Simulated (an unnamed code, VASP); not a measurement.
## PN: VASP beside the unnamed code

```xyz
2
Lattice="2.6430 0.0000 0.0000 0.0000 2.6430 0.0000 0.0000 0.0000 2.6430" Properties=species:S:1:pos:R:3 pbc="T T T"
P     0.0000    0.0000    0.0000
N     1.3215    1.3215    1.3215
```

Change from the starting cell: species swapped into the TiIn type (P4/mmm, No. 123).

Alike in both runs: functional PBE; dispersion D3(BJ); k mesh 20 × 20 × 20; occupations gaussian, width 0.1 eV; no spin polarisation.

The unnamed code relaxed the structure, and its values are those at the end. VASP's run is a single point on that final structure, the one shown.

```csv
,VASP,unnamed code
version,VASP 6.6.1,unnamed code
potentials or method,"VASP PAW PBE potentials, release 64 (P, N)","scalar-relativistic, plane waves, PAW"
plane-wave cutoff (eV),600,420
valence electrons in the cell,10,10
```

VASP gave:

* gap on the k mesh at the Fermi level (eV): none
* pressure (GPa): -0.4

Task: Which values does the unnamed code return?

Result: gap on the k mesh at the Fermi level (eV): none; pressure (GPa): 0.0.

A gap of «none» marks a metal or a gap that the smearing closes.

Time and hardware:

- unnamed code: 27 s of wall time on 1 thread of an Arm Neoverse N1, started by `dft run input.yaml --threads 1 --pin off --max-ram 2560MiB --backend cpu --events-out ev --progress --plain --runs-dir out`.

Each run was timed once on a host shared with other jobs, which can slow it. The unnamed code's time covers its whole relaxation, of 4 steps. The unnamed code was a development build.
